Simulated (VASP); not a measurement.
# AlCo (Fm-3m) in VASP: notebook

AlCo is run at these levels: PBE; tasks: single point, relaxation of cell and atoms.

All numbers are computed with VASP 6.6.1; they aren't measurements. Logs are shortened: lines on timing, memory, paths and dates and some standing lists are left out, and cuts for length are marked.

## 1. The cell of the first run

The structure is cubic, space group Fm-3m (No. 225). The conventional cell has a = 4.788 Å, b = 4.788 Å, c = 4.788 Å, α = 90.00°, β = 90.00°, γ = 90.00°. Within 3.2 Å of Al (site symmetry m-3m) lie 6 Co at 2.39 Å. Within 3.2 Å of Co (site symmetry m-3m) lie 6 Al at 2.39 Å.

## 2. Single point, PBE

Input file INCAR:

```
PREC     = Accurate       # precision mode
ENCUT    = 520            # plane-wave cutoff, eV
EDIFF    = 1E-6           # SCF threshold, eV
ISMEAR   = 0              # smearing method
SIGMA    = 0.1            # smearing width, eV
LREAL    = F              # projectors in reciprocal space
LASPH    = T              # aspherical terms in the spheres
NELM     = 60             # most SCF steps
ALGO     = Normal         # electronic algorithm
ISIF     = 2              # what is computed and relaxed
LWAVE    = F              # write WAVECAR
LCHARG   = T              # write CHGCAR
GGA      = PE             # functional
LELF     = T              # ELF
LVHAR    = T            
NBANDS   = 13             # bands
```

Input file KPOINTS:

```
regular mesh
0
Gamma
  6 6 6
```

Input file POSCAR:

```
AlCo
1.0
    0.0000000000      2.3940203037      2.3940203037
    2.3940203037      0.0000000000      2.3940203037
    2.3940203037      2.3940203037      0.0000000000
Al Co
1 1
Direct
    0.0000000000      0.0000000000      0.0000000000
    0.5000000000      0.5000000000      0.5000000000
```

Potentials or basis: VASP PAW PBE potentials, release 64 (Al, Co).

The run is started by

```console
$ cat potpaw_PBE.64/Al/POTCAR potpaw_PBE.64/Co/POTCAR > POTCAR
$ mpirun -np 1 vasp_std > vasp.out
```

OUTCAR:

```text
PREC = Accurate
   ENCUT = 520
   EDIFF = 1E-6
   ISMEAR = 0
   LREAL = F
   LASPH = T
   NELM = 60
   ISIF = 2
   GGA = PE

 ion  position               nearest neighbor table
   1  0.000  0.000  0.000-   2 2.39   2 2.39   2 2.39   2 2.39   2 2.39   2 2.39
   2  0.500  0.500  0.500-   1 2.39   1 2.39   1 2.39   1 2.39   1 2.39   1 2.39

  LATTYP: Found a face centered cubic cell.
 ALAT       =     4.7880406074

  Lattice vectors:

 A1 = (   0.0000000000,   2.3940203037,   2.3940203037)
 A2 = (   2.3940203037,   0.0000000000,   2.3940203037)
 A3 = (   2.3940203037,   2.3940203037,   0.0000000000)

Analysis of symmetry for initial positions (statically):
=====================================================================
 Subroutine PRICEL returns:
 Original cell was already a primitive cell.

 Routine SETGRP: Setting up the symmetry group for a
 face centered cubic supercell.

 Subroutine GETGRP returns: Found 48 space group operations
 (whereof 48 operations were pure point group operations)
 out of a pool of 48 trial point group operations.

The static configuration has the point symmetry O_h .

Analysis of symmetry for dynamics (positions and initial velocities):
=====================================================================
 Subroutine PRICEL returns:
 Original cell was already a primitive cell.

 Routine SETGRP: Setting up the symmetry group for a
 face centered cubic supercell.

 Subroutine GETGRP returns: Found 48 space group operations
 (whereof 48 operations were pure point group operations)
 out of a pool of 48 trial point group operations.

The dynamic configuration has the point symmetry O_h .

 Subroutine INISYM returns: Found 48 space group operations
 (whereof 48 operations are pure point group operations),
 and found     1 'primitive' translations

----------------------------------------------------------------------------------------

                                     Primitive cell

  volume of cell :      27.4419

  direct lattice vectors                    reciprocal lattice vectors
     0.000000000  2.394020304  2.394020304    -0.208853701  0.208853701  0.208853701
     2.394020304  0.000000000  2.394020304     0.208853701 -0.208853701  0.208853701
     2.394020304  2.394020304  0.000000000     0.208853701  0.208853701 -0.208853701

  length of vectors
     3.385655982  3.385655982  3.385655982     0.361745221  0.361745221  0.361745221

  position of ions in fractional coordinates (direct lattice)
     0.000000000  0.000000000  0.000000000
     0.500000000  0.500000000  0.500000000

  ion indices of the primitive-cell ions
   primitive index   ion index
                 1           1
                 2           2

----------------------------------------------------------------------------------------

 KPOINTS: regular mesh

Automatic generation of k-mesh.
 Grid dimensions read from file:
 generate k-points for:    6    6    6

 Generating k-lattice:

  Cartesian coordinates                     Fractional coordinates (reciprocal lattice)
    -0.034808950  0.034808950  0.034808950     0.166666667  0.000000000  0.000000000
     0.034808950 -0.034808950  0.034808950     0.000000000  0.166666667  0.000000000
     0.034808950  0.034808950 -0.034808950     0.000000000  0.000000000  0.166666667

  Length of vectors
     0.060290870  0.060290870  0.060290870

  Shift w.r.t. Gamma in fractional coordinates (k-lattice)
     0.000000000  0.000000000  0.000000000

 Subroutine IBZKPT returns following result:
 ===========================================

 Found     16 irreducible k-points:

 Following reciprocal coordinates:
            Coordinates               Weight
  0.000000  0.000000  0.000000      1.000000
  0.166667  0.000000  0.000000      8.000000
  0.333333  0.000000  0.000000      8.000000
  0.500000  0.000000  0.000000      4.000000
  0.166667  0.166667  0.000000      6.000000
  0.333333  0.166667  0.000000     24.000000
[... 8 lines left out ...]
 -0.333333  0.333333  0.166667     24.000000
 -0.333333  0.500000  0.166667     12.000000
   k-points           NKPTS =     16   k-points in BZ     NKDIM =     16   number of bands    NBANDS=     13
   number of dos      NEDOS =    301   number of ions     NIONS =      2
   total plane-waves  NPLWV =  21952
   dimension x,y,z NGX =    28 NGY =   28 NGZ =   28
   dimension x,y,z NGXF=    56 NGYF=   56 NGZF=   56
   ions per type =               1   1
   NGX,Y,Z   is equivalent  to a cutoff of  13.75, 13.75, 13.75 a.u.
   NGXF,Y,Z  is equivalent  to a cutoff of  27.50, 27.50, 27.50 a.u.
 SYSTEM =  unknown system
   PREC   = accura    normal or accurate (medium, high low for compatibility)
   ISTART =      0    job   : 0-new  1-cont  2-samecut
   ICHARG =      2    charge: 1-file 2-atom 10-const
   ISPIN  =      1    spin polarized calculation?
   LNONCOLLINEAR =      F non collinear calculations
   LSORBIT =      F    spin-orbit coupling
   LASPH  =      T    aspherical Exc in radial PAW
   ENCUT  =  520.0 eV  38.22 Ry    6.18 a.u.   6.30  6.30  6.30*2*pi/ulx,y,z
   NELM   =     60;   NELMIN=  2; NELMDL= -5     # of ELM steps
   EDIFF  = 0.1E-05   stopping-criterion for ELM
   LREAL  =      F    real-space projection
   EDIFFG = 0.1E-04   stopping-criterion for IOM
   NSW    =      0    number of steps for IOM
   IBRION =     -1    ionic relax: 0-MD 1-quasi-New 2-CG
   NFREE  =      0    steps in history (QN), initial steepest desc. (CG)
   ISIF   =      2    stress and relaxation
   ISYM   =      2    0-nonsym 1-usesym 2-fastsym
   POTIM  = 0.5000    time-step for ionic-motion
   TEBEG  =    0.0;   TEEND  =   0.0 temperature during run
   PSTRESS=    0.0 pullay stress
   NELECT =      12.0000    total number of electrons
   NUPDOWN=      -1.0000    fix difference up-down
   EMIN   =  10.00;   EMAX   =-10.00  energy-range for DOS
   EFERMI =   0.00;   METHOD = LEGACY
   ISMEAR =     0;   SIGMA  =   0.10  broadening in eV -4-tet -1-fermi 0-gaus
   EFERMI_NEDOS =   21; number of points for ismear=-14 and -15
   IALGO  =     38    algorithm
   IMIX   =      4    mixing-type and parameters
     AMIX     =   0.40;   BMIX     =  1.00
     AMIX_MAG =   1.60;   BMIX_MAG =  1.00
  volume/ion in A,a.u.               =      13.72        92.59
  Fermi-wavevector in a.u.,A,eV,Ry     =   1.242598  2.348170 21.008083  1.544051
  Thomas-Fermi vector in A             =   2.376946
   LORBIT       =      0    0 simple, 1 ext, 2 COOP (PROOUT), +10 PAW based schemes
   GGA     = PE    functional components
   LHFCALC =     F    Hartree Fock is set to
   AEXX    =    0.0000 exact exchange contribution
   IVDW    =     0    specifies the selected vdW correction
   LEPSILON=     F    determine dielectric tensor
   LRPA    =     F    only Hartree local field effects (RPA)
 non-spin polarized calculation
 Gauss-broadening in eV      SIGMA  =   0.10
  energy-cutoff  :      520.00
  volume of cell :       27.44
 maximum number of plane-waves:       754
 NGX is ok and might be reduce to    28
   NGX = 13   NGY = 13   NGZ = 13

 number of electron      12.0000004 magnetization

 Free energy of the ion-electron system (eV)
  ---------------------------------------------------
  ext. energy  EPLUGINS =         0.00000000
  ---------------------------------------------------
  free energy    TOTEN  =       -10.32300832 eV

  energy without entropy =      -10.30894577  energy(sigma->0) =      -10.31597705

 E-fermi :   8.3178     XC(G=0): -11.3785

 val. band max:        8.2869675872   @ k =  -0.3333   0.3333   0.1667
 cond. band min:       8.3622100938   @ k =  -0.3333   0.5000   0.1667
 fundamental gap:      0.0752425066
 Fermi energy:         8.3177914297

 k-point     1 :       0.0000    0.0000    0.0000
  band No.  band energies     occupation
      1      -1.4498      2.00000
      2       6.9056      2.00000
      3       6.9056      2.00000
      4       6.9056      2.00000
      5       7.0490      2.00000
      6       7.0490      2.00000
      7      15.5878      0.00000
      8      15.5878      0.00000
      9      15.5878      0.00000
     10      19.4879      0.00000
     11      19.4879      0.00000
     12      19.4879      0.00000
     13      20.0586      0.00000

 k-point     2 :       0.1667    0.0000    0.0000
  band No.  band energies     occupation
      1      -0.8953      2.00000
      2       6.6307      2.00000
      3       6.8437      2.00000
      4       6.8437      2.00000
      5       7.1339      2.00000
      6       7.1339      2.00000
      7      12.8303      0.00000
      8      15.5009      0.00000
      9      15.5009      0.00000
     10      18.3240      0.00000
     11      19.9087      0.00000
     12      19.9087      0.00000
     13      21.3860      0.00000

 k-point     3 :       0.3333    0.0000    0.0000
  band No.  band energies     occupation
      1       0.7150      2.00000
      2       5.5438      2.00000
      3       6.5450      2.00000
      4       6.5450      2.00000
      5       7.5462      2.00000
      6       7.5462      2.00000
      7       9.5360      0.00000
      8      15.4555      0.00000
      9      15.4555      0.00000
     10      17.5916      0.00000
     11      18.0185      0.00000
     12      18.0185      0.00000
     13      22.2023      0.00000

 k-point     4 :       0.5000    0.0000    0.0000
  band No.  band energies     occupation
      1       3.1512      2.00000
      2       3.1519      2.00000
      3       6.4027      2.00000
      4       6.4027      2.00000
      5       7.7839      2.00000
      6       7.7839      2.00000
      7       8.4832      0.01930
      8      15.5259      0.00000
      9      15.5259      0.00000
     10      17.0325      0.00000
     11      17.0325      0.00000
     12      17.2312      0.00000
     13      22.0011      0.00000

 k-point     5 :       0.1667    0.1667    0.0000
  band No.  band energies     occupation
      1      -0.7148      2.00000
      2       6.6383      2.00000
      3       6.6723      2.00000
      4       7.0489      2.00000
      5       7.0489      2.00000
      6       7.1439      2.00000
      7      13.8440      0.00000
      8      13.8440      0.00000
      9      15.2234      0.00000
     10      17.1110      0.00000
     11      17.7083      0.00000
     12      21.3516      0.00000
     13      21.3516      0.00000
[... 129 lines left out ...]
 k-point    14 :       0.5000    0.3333    0.1667
  band No.  band energies     occupation
      1       2.0164      2.00000
      2       5.6597      2.00000
      3       5.8584      2.00000
      4       6.7776      2.00000
      5       7.5954      2.00000
      6       7.9148      2.00000
      7       9.9096      0.00000
      8      10.3543      0.00000
      9      12.4887      0.00000
     10      17.9542      0.00000
     11      18.2272      0.00000
     12      19.9478      0.00000
     13      24.1159      0.00000

 k-point    15 :      -0.3333    0.3333    0.1667
  band No.  band energies     occupation
      1       3.8080      2.00000
      2       4.4778      2.00000
      3       5.7615      2.00000
      4       6.6397      2.00000
      5       7.7992      2.00000
      6       8.2821      1.38618
      7       8.2870      1.33710
      8      10.4273      0.00000
      9      11.2365      0.00000
     10      18.2455      0.00000
     11      19.0595      0.00000
     12      21.7948      0.00000
     13      22.1981      0.00000

 k-point    16 :      -0.3333    0.5000    0.1667
  band No.  band energies     occupation
      1       3.9233      2.00000
      2       5.1898      2.00000
      3       5.6404      2.00000
      4       6.7037      2.00000
      5       7.9784      2.00000
      6       8.3622      0.52989
      7       8.5472      0.00118
      8       9.4389      0.00000
      9      10.0609      0.00000
     10      17.7340      0.00000
     11      17.8695      0.00000
     12      22.5470      0.00000
     13      23.2737      0.00000

------------------------ aborting loop because EDIFF is reached ----------------------------------------

  FORCE on cell =-STRESS in cart. coord.  units (eV):
  Direction    XX          YY          ZZ          XY          YZ          ZX
  --------------------------------------------------------------------------------------
  -------------------------------------------------------------------------------------
  Total        0.0129756      0.0129756      0.0129756     -0.0000000     -0.0000000      0.0000000
  in kB        0.7575759      0.7575759      0.7575759     -0.0000000     -0.0000000      0.0000000
  external PRESSURE =       0.7575759 kB  Pullay stress =       0.0000000 kB

 VOLUME and BASIS-vectors are now :
 -----------------------------------------------------------------------------
  energy-cutoff  :      520.00
  volume of cell :       27.44
      direct lattice vectors                 reciprocal lattice vectors
     0.000000000  2.394020304  2.394020304    -0.208853701  0.208853701  0.208853701
     2.394020304  0.000000000  2.394020304     0.208853701 -0.208853701  0.208853701
     2.394020304  2.394020304  0.000000000     0.208853701  0.208853701 -0.208853701

 POSITION                                       TOTAL-FORCE (eV/Angst)
 -----------------------------------------------------------------------------------
      0.00000      0.00000      0.00000         0.000000      0.000000      0.000000
      2.39402      2.39402      2.39402        -0.000000     -0.000000     -0.000000
 -----------------------------------------------------------------------------------
    total drift:                                0.000000      0.000000      0.000000

  FREE ENERGIE OF THE ION-ELECTRON SYSTEM (eV)
  ---------------------------------------------------
  free  energy   TOTEN  =       -10.3230083208 eV

  energy  without entropy=      -10.3089457732  energy(sigma->0) =      -10.31597705
```

It took 11 s on 1 thread of AMD EPYC 7R13, shared host; peak memory 0.12 GiB.

What came out:

```yaml
Free_energy: -10.3230 eV
Pressure: 0.1 GPa
Band_gap_on_the_k_mesh: zero (bands 6 and 7 overlap by 0.08 eV)
```

Caveat: the k points lie up to 0.38 Å⁻¹ apart; the run has no spin polarisation. Spin polarisation is off, so any magnetic state and its effect on volume and gap are missing.

## 3. Relaxation of cell and atoms, PBE

This run uses another cell than the first one, of 11.30 Å³/atom.

Input file INCAR:

```
SYSTEM = AlCo
PREC = Accurate
ENCUT = 600
EDIFF = 1E-7
ISMEAR = 0
SIGMA = 0.1
LREAL = .False.
LASPH = .True.
NELM = 60
ALGO = Normal
ISIF = 3
LWAVE = .False.
LCHARG = .False.
GGA = PE
IBRION = 2
NSW = 90
EDIFFG = -0.04
```

Input file KPOINTS:

```
regular mesh
0
Gamma
  6 6 6
  0 0 0
```

Input file POSCAR:

```
AlCo
1.0
    0.0000000000      2.2442726703      2.2442726703
    2.2442726703      0.0000000000      2.2442726703
    2.2442726703      2.2442726703      0.0000000000
Al Co
1 1
Direct
    0.0000000000      0.0000000000      0.0000000000
    0.5000000000      0.5000000000      0.5000000000
```

Potentials or basis: VASP PAW PBE potentials, release 64 (Al, Co).

The run is started by

```console
$ cat potpaw_PBE.64/Al/POTCAR potpaw_PBE.64/Co/POTCAR > POTCAR
$ mpirun -np 1 vasp_std > vasp.out
```

It took 31 s on 1 thread of AMD EPYC 7R13, shared host; peak memory 0.13 GiB.

The run converged. Its results:

* Free energy: -10.3219 eV
* Relaxed volume: 13.75 Å³/atom
* Relaxed cell: a = 3.388 Å, b = 3.388 Å, c = 3.388 Å, α = 60.00°, β = 60.00°, γ = 60.00°
* Space group after relaxing (to 0.1 Å): Fm-3m (No. 225)
* Energy gained by relaxing: 225.2 meV/atom
* Ionic steps: 3
* Pressure after relaxing: -0.2 GPa
* Band gap on the k mesh: zero (bands 6 and 7 overlap by 0.08 eV)

Step by step:
```tsv
step	energy change (eV)	largest force (eV/Å)	pressure (GPa)	volume (Å³)
1	0.0000	0.0000	35.15	22.61
2	-0.2560	0.0000	-12.83	31.73
3	-0.4503	0.0000	-0.16	27.50
```

Final structure:
```xyz
2
Lattice="0.0000 2.3956 2.3956 2.3956 0.0000 2.3956 2.3956 2.3956 0.0000" Properties=species:S:1:pos:R:3 pbc="T T T"
Al    0.0000    0.0000    0.0000
Co    2.3956    2.3956    2.3956
```

Levels at points of the mesh, in eV from the Fermi level:
```csv
k point,band 4,band 5,band 6,band 7,band 8,band 9
"(0.00, 0.00, 0.00)",-1.41,-1.26,-1.26,7.26,7.26,7.26
"(0.50, 0.00, 0.00)",-1.91,-0.53,-0.53,0.16,7.20,7.20
"(0.50, 0.50, 0.00)",-0.88,-0.34,-0.34,0.67,2.05,2.05
```

Caveat: the k points lie up to 0.38 Å⁻¹ apart in the final cell; the volume moved by over 15 % at a fixed basis, so the end points are rough; the run has no spin polarisation. Spin polarisation is off, so any magnetic state and its effect on volume and gap are missing.
